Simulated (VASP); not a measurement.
BP: relaxation of cell and atoms with LDA

Crystal: BP.

```
B P
1.0
     0.00000    2.24540    2.24540
     2.24540    0.00000    2.24540
     2.24540    2.24540    0.00000
B P
1 1
Cartesian
  0.0000 0.0000 0.0000
  1.1227 1.1227 1.1227
```

```yaml
Program: VASP 6.6.1
Task: relaxation of cell and atoms
Functional: LDA
Potentials_or_basis: VASP PAW LDA potentials, release 64 (B, P)
Cutoff: 500 eV
k_mesh: 10 × 10 × 10
Occupations: gaussian, width 0.01 eV
Spin: no spin polarisation
Dipole_correction: no
Further_INCAR_settings: ALGO = Normal; EDIFF = 1e-07; IBRION = 2; EDIFFG = -0.001; NSW = 80; ISIF = 3
```

```json
{
  "Relaxed volume": "11.31 Å³/atom",
  "Relaxed cell": "a = 3.175 Å, b = 3.175 Å, c = 3.175 Å, α = 60.00°, β = 60.00°, γ = 60.00°",
  "Space group after relaxing (to 0.1 Å)": "F-43m (No. 216)",
  "Energy gained by relaxing": "0.0 meV/atom",
  "Ionic steps": "3",
  "Pressure after relaxing": "0.0 GPa",
  "Band gap on the k mesh": "1.15 eV (least direct gap 3.43 eV)"
}
```

Final structure:
```cif
data_structure
_symmetry_space_group_name_H-M 'P 1'
_symmetry_Int_Tables_number 1
_cell_length_a 3.1746
_cell_length_b 3.1746
_cell_length_c 3.1746
_cell_angle_alpha 60.000
_cell_angle_beta 60.000
_cell_angle_gamma 60.000
_cell_volume 22.62
loop_
_atom_site_label
_atom_site_type_symbol
_atom_site_fract_x
_atom_site_fract_y
_atom_site_fract_z
_atom_site_occupancy
B1 B 0.00000 0.00000 0.00000 1
P1 P 0.25000 0.25000 0.25000 1
```

Levels at points of the mesh, in eV from the valence-band top:
```csv
k point,band 2,band 3,band 4,band 5,band 6,band 7
"(0.00, 0.00, 0.00)",0.00,0.00,0.00,3.43,3.43,3.43
"(0.50, 0.00, 0.00)",-9.24,-1.79,-1.79,3.98,4.70,4.70
"(0.50, 0.50, 0.00)",-8.65,-4.22,-4.22,1.24,1.53,12.30
```

Run time: 11 s on 1 thread of Intel Xeon 8481C (shared host), peak memory 0.12 GiB.

A k mesh can miss the band edges.
